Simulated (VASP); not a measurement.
# ZnCu3 (P-6m2) in VASP: a series of runs

The runs below take ZnCu3 through single point, with PBEsol.

Everything below comes from runs of VASP 6.6.1. Logs are shortened: lines on timing, memory, paths and dates and some standing lists are left out, and cuts for length are marked.

## 1. The cell of the first run

It takes space group P-6m2 (No. 187, hexagonal). The conventional cell has a = 2.561 Å, b = 2.561 Å, c = 8.398 Å, α = 90.00°, β = 90.00°, γ = 120.00°. Zn (site symmetry -6m2) has 6 Zn at 2.56 Å and 6 Cu at 2.60 Å within 3.4 Å. Cu (site symmetry -6m2) has 12 Cu at 2.54 to 2.56 Å within 3.4 Å. Within 3.4 Å of Cu (site symmetry 3m) lie 9 Cu at 2.54 to 2.56 Å and 3 Zn at 2.60 Å.

## 2. Single point, PBEsol

Contents of INCAR:

```
PREC = Accurate ; ENCUT = 600
EDIFF = 1E-6 ; ISMEAR = 0
SIGMA = 0.1 ; LREAL = False
LASPH = True ; NELM = 120
ALGO = Normal ; ISIF = 2
LWAVE = False ; LCHARG = True
GGA = PS ; LELF = True
LVHAR = True ; NBANDS = 30
GGA_COMPAT = False
```

Contents of KPOINTS:

```
regular mesh
0
Gamma
  12 12 2
```

Contents of POSCAR:

```
ZnCu3
1.0
    2.5614598416      0.0000000000      0.0000000000
   -1.2807299208      2.2182892936      0.0000000000
    0.0000000000      0.0000000000      8.3975865500
Zn Cu
1 3
Direct
    0.6666666700      0.3333333300      0.0000000000
    0.6666666700      0.3333333300      0.5000000000
    0.3333333300      0.6666666700      0.2540725300
    0.3333333300      0.6666666700      0.7459274700
```

Potentials or basis: VASP PAW PBE potentials, release 64 (Zn, Cu).

Run with:

```console
cat potpaw_PBE.64/Zn/POTCAR potpaw_PBE.64/Cu/POTCAR > POTCAR
mpirun -np 1 vasp_std > vasp.out
```

OUTCAR:

```text
PREC = Accurate
   ENCUT = 600
   EDIFF = 1E-6
   ISMEAR = 0
   LREAL = False
   LASPH = True
   NELM = 120
   ISIF = 2
   GGA = PS

 ion  position               nearest neighbor table
   1  0.667  0.333  0.000-   3 2.60   4 2.60   3 2.60   4 2.60   3 2.60   4 2.60
   2  0.667  0.333  0.500-   3 2.54   4 2.54   3 2.54   4 2.54   3 2.54   4 2.54
   3  0.333  0.667  0.254-   2 2.54   2 2.54   2 2.54   1 2.60   1 2.60   1 2.60
   4  0.333  0.667  0.746-   2 2.54   2 2.54   2 2.54   1 2.60   1 2.60   1 2.60

  LATTYP: Found a hexagonal cell.
 ALAT       =     2.5614598416
 C/A-ratio  =     3.2784377149

  Lattice vectors:

 A1 = (   2.5614598416,   0.0000000000,   0.0000000000)
 A2 = (  -1.2807299208,   2.2182892936,   0.0000000000)
 A3 = (   0.0000000000,   0.0000000000,   8.3975865500)

Analysis of symmetry for initial positions (statically):
=====================================================================
 Subroutine PRICEL returns:
 Original cell was already a primitive cell.

 Routine SETGRP: Setting up the symmetry group for a
 hexagonal supercell.

 Subroutine GETGRP returns: Found 12 space group operations
 (whereof 12 operations were pure point group operations)
 out of a pool of 24 trial point group operations.

The static configuration has the point symmetry D_3h.

Analysis of symmetry for dynamics (positions and initial velocities):
=====================================================================
 Subroutine PRICEL returns:
 Original cell was already a primitive cell.

 Routine SETGRP: Setting up the symmetry group for a
 hexagonal supercell.

 Subroutine GETGRP returns: Found 12 space group operations
 (whereof 12 operations were pure point group operations)
 out of a pool of 24 trial point group operations.

The dynamic configuration has the point symmetry D_3h.

 Subroutine INISYM returns: Found 12 space group operations
 (whereof 12 operations are pure point group operations),
 and found     1 'primitive' translations

----------------------------------------------------------------------------------------

                                     Primitive cell

  volume of cell :      47.7156

  direct lattice vectors                    reciprocal lattice vectors
     2.561459842  0.000000000  0.000000000     0.390402373  0.225398915  0.000000000
    -1.280729921  2.218289294  0.000000000     0.000000000  0.450797830  0.000000000
     0.000000000  0.000000000  8.397586550     0.000000000  0.000000000  0.119081833

  length of vectors
     2.561459842  2.561459842  8.397586550     0.450797830  0.450797830  0.119081833

  position of ions in fractional coordinates (direct lattice)
     0.666666670  0.333333330  0.000000000
     0.666666670  0.333333330  0.500000000
     0.333333330  0.666666670  0.254072530
     0.333333330  0.666666670  0.745927470

  ion indices of the primitive-cell ions
   primitive index   ion index
                 1           1
                 2           2
                 3           3
                 4           4

----------------------------------------------------------------------------------------

 KPOINTS: regular mesh

Automatic generation of k-mesh.
 Grid dimensions read from file:
 generate k-points for:   12   12    2

 Generating k-lattice:

  Cartesian coordinates                     Fractional coordinates (reciprocal lattice)
     0.032533531  0.018783243  0.000000000     0.083333333  0.000000000  0.000000000
     0.000000000  0.037566486  0.000000000     0.000000000  0.083333333  0.000000000
     0.000000000  0.000000000  0.059540917     0.000000000  0.000000000  0.500000000

  Length of vectors
     0.037566486  0.037566486  0.059540917

  Shift w.r.t. Gamma in fractional coordinates (k-lattice)
     0.000000000  0.000000000  0.000000000

 Subroutine IBZKPT returns following result:
 ===========================================

 Found     38 irreducible k-points:

 Following reciprocal coordinates:
            Coordinates               Weight
  0.000000  0.000000  0.000000      1.000000
  0.083333  0.000000  0.000000      6.000000
  0.166667  0.000000  0.000000      6.000000
  0.250000  0.000000  0.000000      6.000000
  0.333333  0.000000  0.000000      6.000000
  0.416667  0.000000  0.000000      6.000000
[... 16 lines left out ...]
  0.250000  0.000000  0.500000      6.000000
  0.333333  0.000000  0.500000      6.000000
 [... further k-points ...]
   k-points           NKPTS =     38   k-points in BZ     NKDIM =     38   number of bands    NBANDS=     30
   number of dos      NEDOS =    301   number of ions     NIONS =      4
   total plane-waves  NPLWV =  28000
   dimension x,y,z NGX =    20 NGY =   20 NGZ =   70
   dimension x,y,z NGXF=    40 NGYF=   40 NGZF=  140
   ions per type =               1   3
   NGX,Y,Z   is equivalent  to a cutoff of  12.98, 12.98, 13.86 a.u.
   NGXF,Y,Z  is equivalent  to a cutoff of  25.96, 25.96, 27.72 a.u.
 SYSTEM =  unknown system
   PREC   = accura    normal or accurate (medium, high low for compatibility)
   ISTART =      0    job   : 0-new  1-cont  2-samecut
   ICHARG =      2    charge: 1-file 2-atom 10-const
   ISPIN  =      1    spin polarized calculation?
   LNONCOLLINEAR =      F non collinear calculations
   LSORBIT =      F    spin-orbit coupling
   LASPH  =      T    aspherical Exc in radial PAW
   ENCUT  =  600.0 eV  44.10 Ry    6.64 a.u.   5.12  5.12 16.77*2*pi/ulx,y,z
   NELM   =    120;   NELMIN=  2; NELMDL= -5     # of ELM steps
   EDIFF  = 0.1E-05   stopping-criterion for ELM
   LREAL  =      F    real-space projection
   EDIFFG = 0.1E-04   stopping-criterion for IOM
   NSW    =      0    number of steps for IOM
   IBRION =     -1    ionic relax: 0-MD 1-quasi-New 2-CG
   NFREE  =      0    steps in history (QN), initial steepest desc. (CG)
   ISIF   =      2    stress and relaxation
   ISYM   =      2    0-nonsym 1-usesym 2-fastsym
   POTIM  = 0.5000    time-step for ionic-motion
   TEBEG  =    0.0;   TEEND  =   0.0 temperature during run
   PSTRESS=    0.0 pullay stress
   NELECT =      45.0000    total number of electrons
   NUPDOWN=      -1.0000    fix difference up-down
   EMIN   =  10.00;   EMAX   =-10.00  energy-range for DOS
   EFERMI =   0.00;   METHOD = LEGACY
   ISMEAR =     0;   SIGMA  =   0.10  broadening in eV -4-tet -1-fermi 0-gaus
   EFERMI_NEDOS =   21; number of points for ismear=-14 and -15
   IALGO  =     38    algorithm
   IMIX   =      4    mixing-type and parameters
     AMIX     =   0.40;   BMIX     =  1.00
     AMIX_MAG =   1.60;   BMIX_MAG =  1.00
  volume/ion in A,a.u.               =      11.93        80.50
  Fermi-wavevector in a.u.,A,eV,Ry     =   1.605433  3.033829 35.067874  2.577416
  Thomas-Fermi vector in A             =   2.701780
   LORBIT       =      0    0 simple, 1 ext, 2 COOP (PROOUT), +10 PAW based schemes
   GGA     = PS    functional components
   LHFCALC =     F    Hartree Fock is set to
   AEXX    =    0.0000 exact exchange contribution
   IVDW    =     0    specifies the selected vdW correction
   LEPSILON=     F    determine dielectric tensor
   LRPA    =     F    only Hartree local field effects (RPA)
 non-spin polarized calculation
 Gauss-broadening in eV      SIGMA  =   0.10
  energy-cutoff  :      600.00
  volume of cell :       47.72
 maximum number of plane-waves:      1614
   NGX = 11   NGY = 11   NGZ = 33

 number of electron      44.9999994 magnetization

 Free energy of the ion-electron system (eV)
  ---------------------------------------------------
  ext. energy  EPLUGINS =         0.00000000
  ---------------------------------------------------
  free energy    TOTEN  =       -14.58100190 eV

  energy without entropy =      -14.57315344  energy(sigma->0) =      -14.57707767

 E-fermi :   6.6099     XC(G=0): -12.9020

 val. band max:        6.6081138560   @ k =   0.5000   0.0000   0.0000
 cond. band min:       6.6199094309   @ k =   0.2500   0.0833   0.5000
 fundamental gap:      0.0117955749
 Fermi energy:         6.6098842573

 k-point     1 :       0.0000    0.0000    0.0000
  band No.  band energies     occupation
      1      -3.8261      2.00000
      2      -2.0000      2.00000
      3      -1.0481      2.00000
      4      -1.0481      2.00000
      5      -1.0257      2.00000
      6      -0.7920      2.00000
[... 22 lines left out ...]
     29      26.7961      0.00000
     30      27.3332      0.00000

 k-point     2 :       0.0833    0.0000    0.0000
  band No.  band energies     occupation
      1      -3.6037      2.00000
      2      -1.8626      2.00000
      3      -1.0823      2.00000
      4      -0.9898      2.00000
      5      -0.9820      2.00000
      6      -0.6847      2.00000
[... 22 lines left out ...]
     29      25.0784      0.00000
     30      25.7823      0.00000

 k-point     3 :       0.1667    0.0000    0.0000
  band No.  band energies     occupation
      1      -2.9616      2.00000
      2      -1.5579      2.00000
      3      -1.1383      2.00000
      4      -1.0424      2.00000
      5      -0.8275      2.00000
      6      -0.5001      2.00000
[... 22 lines left out ...]
     29      21.9237      0.00000
     30      22.2877      0.00000

 k-point     4 :       0.2500    0.0000    0.0000
  band No.  band energies     occupation
      1      -2.1020      2.00000
      2      -1.3108      2.00000
      3      -1.2097      2.00000
      4      -0.9940      2.00000
      5      -0.5979      2.00000
      6      -0.5442      2.00000
[... 616 lines left out ...]
     29      23.1423      0.00000
     30      24.2128      0.00000

 k-point    23 :       0.2500    0.0000    0.5000
  band No.  band energies     occupation
      1      -2.0404      2.00000
      2      -1.2907      2.00000
      3      -1.2032      2.00000
      4      -0.9801      2.00000
      5      -0.5979      2.00000
      6      -0.5442      2.00000
[... 22 lines left out ...]
     29      20.7827      0.00000
     30      20.9175      0.00000

 k-point    24 :       0.3333    0.0000    0.5000
  band No.  band energies     occupation
      1      -1.8492      2.00000
      2      -1.3859      2.00000
      3      -0.9701      2.00000
      4      -0.5883      2.00000
      5      -0.3582      2.00000
      6       0.0332      2.00000
[... 22 lines left out ...]
     29      17.7173      0.00000
     30      17.8659      0.00000

 [... further k-points ...]

------------------------ aborting loop because EDIFF is reached ----------------------------------------

  FORCE on cell =-STRESS in cart. coord.  units (eV):
  Direction    XX          YY          ZZ          XY          YZ          ZX
  --------------------------------------------------------------------------------------
  -------------------------------------------------------------------------------------
  Total        0.1820277      0.1820277     -0.7907275      0.0000000      0.0000000      0.0000000
  in kB        6.1120627      6.1120627    -26.5507766      0.0000000      0.0000000      0.0000000
  external PRESSURE =      -4.7755504 kB  Pullay stress =       0.0000000 kB

 VOLUME and BASIS-vectors are now :
 -----------------------------------------------------------------------------
  energy-cutoff  :      600.00
  volume of cell :       47.72
      direct lattice vectors                 reciprocal lattice vectors
     2.561459842  0.000000000  0.000000000     0.390402373  0.225398915  0.000000000
    -1.280729921  2.218289294  0.000000000     0.000000000  0.450797830  0.000000000
     0.000000000  0.000000000  8.397586550     0.000000000  0.000000000  0.119081833

 POSITION                                       TOTAL-FORCE (eV/Angst)
 -----------------------------------------------------------------------------------
      1.28073      0.73943      0.00000        -0.000000     -0.000000      0.000000
      1.28073      0.73943      4.19879         0.000000     -0.000000      0.000000
     -0.00000      1.47886      2.13360         0.000000      0.000000      0.037714
     -0.00000      1.47886      6.26399         0.000000      0.000000     -0.037714
 -----------------------------------------------------------------------------------
    total drift:                               -0.000000      0.000000     -0.000000

  FREE ENERGIE OF THE ION-ELECTRON SYSTEM (eV)
  ---------------------------------------------------
  free  energy   TOTEN  =       -14.5810019031 eV

  energy  without entropy=      -14.5731534432  energy(sigma->0) =      -14.57707767
```

Run time: 52 s. Hardware: 1 thread of Intel Xeon (Emerald Rapids), shared host; peak memory 0.21 GiB.

Results:

```
Free energy            : -14.5810 eV
Pressure               : -0.5 GPa
Largest force          : 0.038 eV/Å
Band gap on the k mesh : zero (an odd number of electrons rules out a gap without spin polarisation)
```

Forces in eV/Å, atoms in the order of the input:
```
Zn   0.000  0.000  0.000
Cu   0.000  0.000  0.000
Cu   0.000  0.000  0.038
Cu   0.000  0.000 -0.038
```

Stress tensor (GPa, compression positive):
```
 0.61  0.00  0.00
 0.00  0.61  0.00
 0.00  0.00 -2.66
```

Caveat: the k points lie up to 0.37 Å⁻¹ apart, too coarse for converged energies and pressures of a metal; the PAW data sets were made with another functional, which shifts forces and pressure a little.

## 3. Single point, PBEsol

This run uses another cell than the first one, of 11.81 Å³/atom.

Contents of INCAR:

```
SYSTEM = ZnCu3
PREC     = Accurate       ! precision mode
ENCUT    = 600            ! plane-wave cutoff, eV
EDIFF    = 1E-6           ! SCF threshold, eV
ISMEAR   = 0              ! smearing method
SIGMA    = 0.15           ! smearing width, eV
LREAL    = .FALSE.        ! projectors in reciprocal space
LASPH    = .TRUE.         ! aspherical terms in the spheres
NELM     = 120            ! most SCF steps
ALGO     = Normal         ! electronic algorithm
ISIF     = 2              ! what is computed and relaxed
LWAVE    = .FALSE.        ! write WAVECAR
LCHARG   = .FALSE.        ! write CHGCAR
GGA      = PS             ! functional
NBANDS   = 30             ! bands
GGA_COMPAT= .FALSE.
```

Contents of KPOINTS:

```
regular mesh
0
G
  18 18 4
  0 0 0
```

Contents of POSCAR:

```
ZnCu3
1.0
    2.5652645702      0.0000000000      0.0000000000
   -1.2826322851      2.2215842852      0.0000000000
    0.0000000000      0.0000000000      8.2904451918
Zn Cu
1 3
Direct
    0.6666666667      0.3333333333      0.0000000000
    0.6666666667      0.3333333333      0.5000000000
    0.3333333333      0.6666666667      0.2545737209
    0.3333333333      0.6666666667      0.7454262791
```

Potentials or basis: VASP PAW PBE potentials, release 64 (Zn, Cu).

Run with:

```console
cat potpaw_PBE.64/Zn/POTCAR potpaw_PBE.64/Cu/POTCAR > POTCAR
mpirun -np 1 vasp_std > vasp.out
```

OUTCAR:

```text
SYSTEM = ZnCu3
   PREC = Accurate
   ENCUT = 600
   EDIFF = 1E-6
   ISMEAR = 0
   LREAL = .FALSE.
   LASPH = .TRUE.
   NELM = 120
   ISIF = 2
   GGA = PS

 ion  position               nearest neighbor table
   1  0.667  0.333  0.000-   3 2.58   4 2.58   3 2.58   4 2.58   3 2.58   4 2.58
   2  0.667  0.333  0.500-   3 2.52   4 2.52   3 2.52   4 2.52   3 2.52   4 2.52
   3  0.333  0.667  0.255-   2 2.52   2 2.52   2 2.52   1 2.58   1 2.58   1 2.58
   4  0.333  0.667  0.745-   2 2.52   2 2.52   2 2.52   1 2.58   1 2.58   1 2.58

  LATTYP: Found a hexagonal cell.
 ALAT       =     2.5652645702
 C/A-ratio  =     3.2318090259

  Lattice vectors:

 A1 = (   2.5652645702,   0.0000000000,   0.0000000000)
 A2 = (  -1.2826322851,   2.2215842852,   0.0000000000)
 A3 = (   0.0000000000,   0.0000000000,   8.2904451918)

Analysis of symmetry for initial positions (statically):
=====================================================================
 Subroutine PRICEL returns:
 Original cell was already a primitive cell.

 Routine SETGRP: Setting up the symmetry group for a
 hexagonal supercell.

 Subroutine GETGRP returns: Found 12 space group operations
 (whereof 12 operations were pure point group operations)
[... 169 lines left out ...]

 val. band max:        6.7739981878   @ k =   0.4444   0.0556   0.0000
 cond. band min:       6.7846024431   @ k =   0.3333   0.1667   0.0000
 fundamental gap:      0.0106042553
 Fermi energy:         6.7816276055

 k-point     1 :       0.0000    0.0000    0.0000
  band No.  band energies     occupation
      1      -3.8240      2.00000
      2      -1.9528      2.00000
      3      -1.0544      2.00000
      4      -1.0544      2.00000
      5      -0.9277      2.00000
      6      -0.7102      2.00000
[... 781 lines left out ...]
     29      15.8766      0.00000
     30      17.5399      0.00000

 [... further k-points ...]

------------------------ aborting loop because EDIFF is reached ----------------------------------------

  FORCE on cell =-STRESS in cart. coord.  units (eV):
  Direction    XX          YY          ZZ          XY          YZ          ZX
  --------------------------------------------------------------------------------------
  -------------------------------------------------------------------------------------
  Total        0.2979992      0.2979992      0.2638959      0.0000000      0.0000000      0.0000000
  in kB       10.1053857     10.1053857      8.9489156      0.0000000      0.0000000      0.0000000
  external PRESSURE =       9.7198957 kB  Pullay stress =       0.0000000 kB

 VOLUME and BASIS-vectors are now :
 -----------------------------------------------------------------------------
  energy-cutoff  :      600.00
  volume of cell :       47.25
      direct lattice vectors                 reciprocal lattice vectors
     2.565264570  0.000000000  0.000000000     0.389823339  0.225064610  0.000000000
    -1.282632285  2.221584285  0.000000000     0.000000000  0.450129219  0.000000000
     0.000000000  0.000000000  8.290445192     0.000000000  0.000000000  0.120620784

 POSITION                                       TOTAL-FORCE (eV/Angst)
 -----------------------------------------------------------------------------------
      1.28263      0.74053      0.00000        -0.000000      0.000000      0.000000
      1.28263      0.74053      4.14522         0.000000      0.000000      0.000000
     -0.00000      1.48106      2.11053         0.000000      0.000000      0.005719
     -0.00000      1.48106      6.17992         0.000000     -0.000000     -0.005719
 -----------------------------------------------------------------------------------
    total drift:                               -0.000001      0.000000     -0.000000

  FREE ENERGIE OF THE ION-ELECTRON SYSTEM (eV)
  ---------------------------------------------------
  free  energy   TOTEN  =       -14.6139312449 eV

  energy  without entropy=      -14.5967095313  energy(sigma->0) =      -14.60532039
```

stdout:

```text
POSCAR found type information on POSCAR ZnCu
 POSCAR found :  2 types and       4 ions
 scaLAPACK will be used
 -----------------------------------------------------------------------------
|                                                                             |
|                                                                             |
|     You enforced a specific xc type in the INCAR file but a different       |
|     I HOPE YOU KNOW WHAT YOU ARE DOING!                                     |
|                                                                             |
 -----------------------------------------------------------------------------

 LDA part: xc-table for (Slater+PW92), standard interpolation
 POSCAR, INCAR and KPOINTS ok, starting setup
 FFT: planning ... GRIDC
 FFT: planning ... GRID_SOFT
 FFT: planning ... GRID
 WAVECAR not read
 entering main loop
```

Wall time 2.5 min (1 thread of Intel Xeon (Emerald Rapids), shared host); peak memory 0.29 GiB.

What came out:

| Quantity | Value |
| --- | --- |
| Free energy | -14.6139 eV |
| Pressure | 1.0 GPa |
| Largest force | 0.006 eV/Å |
| Band gap on the k mesh | zero (an odd number of electrons rules out a gap without spin polarisation) |

Forces on the atoms (eV/Å):
```
Zn   0.000  0.000  0.000
Cu   0.000  0.000  0.000
Cu   0.000  0.000  0.006
Cu   0.000  0.000 -0.006
```

Stress tensor (GPa, compression positive):
```
1.01 0.00 0.00
0.00 1.01 0.00
0.00 0.00 0.89
```

Caveat: the PAW data sets were made with another functional, which shifts forces and pressure a little.
